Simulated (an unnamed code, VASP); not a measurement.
## One calculation of Bi, two programs

INCAR

```
PREC = Accurate
ENCUT = 520
EDIFF = 1E-7
ISMEAR = 0
SIGMA = 0.15
LREAL = F
LASPH = T
NELM = 100
ALGO = Fast
ISIF = 2
LWAVE = F
LCHARG = F
GGA = PS
NBANDS = 22
```

Contents of KPOINTS:

```
Automatic mesh
0
Gamma
  12 12 4
```

File POSCAR:

```
Bi
1.0
    4.4709152952      0.0000000000      0.0000000000
   -2.2354576476      3.8719262238      0.0000000000
    0.0000000000      0.0000000000     11.8290000000
Bi
2
Direct
    0.3333333333      0.6666666667      0.2500000000
    0.6666666667      0.3333333333      0.7500000000
```

Input for the unnamed code:

```yaml
crystal:
  lattice:
    - [4.4709152952, 0.0, 0.0]
    - [-2.2354576476, 3.8719262238, 0.0]
    - [0.0, 0.0, 11.829]
  atoms:
    - { symbol: Bi, position: [0.3333333333, 0.6666666667, 0.25] }
    - { symbol: Bi, position: [0.6666666667, 0.3333333333, 0.75] }
basis:
  ecutwfc: 420
kpoints:
  mp_grid: { grid: [12, 12, 4] }
hamiltonian:
  xc: pbesol
scf:
  occupations: { method: gaussian, width: 0.15 }
output:
  forces: true
  stress: true
  eigenvalues: true
```

Change from the starting cell: strain -0.015 along x and y, +0.000 along z, atoms carried along.

Alike in both runs: task single point; functional PBEsol; k mesh 12 × 12 × 4; occupations gaussian, width 0.15 eV; no spin polarisation.

|  | VASP | unnamed code |
| --- | --- | --- |
| version | VASP 6.6.1 | unnamed code |
| potentials or method | VASP PAW PBE potentials, release 64 (Bi_d) | scalar-relativistic, plane waves, PAW |
| plane-wave cutoff (eV) | 520 | 420 |
| valence electrons in the cell | 30 | 30 |

```tsv
	VASP	unnamed code	unnamed code less VASP
gap on the k mesh at the Fermi level (eV)	none	none	-
pressure (GPa)	-3.7	-3.7	+0.02
traceless stress, the component that is largest in VASP (GPa)	3.31	3.31	0.000
```

VASP's potentials were made for PBE, not for PBEsol. A gap of «none» marks a metal or a gap that the smearing closes.

Spin-orbit coupling is off throughout.
